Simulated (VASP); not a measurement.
Write the native input for VASP 6.6.1 that does the following.

| Property | Result |
| --- | --- |
| Task | single point |
| Functional | PBE |
| Potentials or basis | VASP PAW PBE potentials, release 64 (B, Pd, Pt) |
| Cutoff | 520 eV |
| k mesh | 6 × 4 × 4 |
| Occupations | gaussian, width 0.2 eV |
| Spin | no spin polarisation |
| Dipole correction | no |
| Further INCAR settings | ALGO = Fast; EDIFF = 1e-06; NBANDS = 58 |

The structure of B2Pd3Pt lies in POSCAR:

```
B2Pd3Pt
1.0
    0.0003012154      3.1934168240     -0.0000219683
   -0.0886402016     -0.0000757048      5.1850306018
    9.4503579077      0.0013634497      0.0155270000
B Pd Pt
4 6 2
Direct
   -0.0000611999      0.0033674136      0.0013493279
    0.0000493521      0.0034067740      0.5013517608
    0.4999630239      0.4961155275      0.2463837084
    0.4999576691      0.4961630047      0.7463290606
    0.4998035760      0.8417427935      0.1213529277
    0.4998954543      0.8417572430      0.6213672472
    0.5002297680      0.1565982812      0.3785028402
    0.5001349723      0.1566220111      0.8785258296
    0.0000386257      0.6598244929      0.3733677826
    0.0000129747      0.6599568094      0.8732773381
    0.9999663178      0.3422458673      0.1290898436
    1.0000094662      0.3421997816      0.6291023336
```

The input as run:

INCAR

```
PREC = Accurate
ENCUT = 520
EDIFF = 1E-6
ISMEAR = 0
SIGMA = 0.2
LREAL = False
LASPH = True
NELM = 100
ALGO = Fast
ISIF = 2
LWAVE = False
LCHARG = False
GGA = PE
NBANDS = 58
```

KPOINTS

```
regular mesh
0
Gamma
  6 4 4
```

Potentials or basis: VASP PAW PBE potentials, release 64 (B, Pd, Pt).

Command:

```console
$ cat potpaw_PBE.64/B/POTCAR potpaw_PBE.64/Pd/POTCAR potpaw_PBE.64/Pt/POTCAR > POTCAR
$ mpirun -np 1 vasp_std > vasp.out
```

Results of the run:

* Pressure: 0.1 GPa
* Largest force: 0.018 eV/Å
* Band gap on the k mesh: zero (bands 46 and 47 overlap by 1.52 eV)

Caveat: spin-orbit coupling is left out, which moves the levels of the heavy elements.

Wall time 8.4 min on 1 thread of Intel(R) Xeon(R) Platinum 8259CL CPU @ 2.50GHz (Skylake/Cascade Lake) (shared host), peak memory 0.5 GiB.
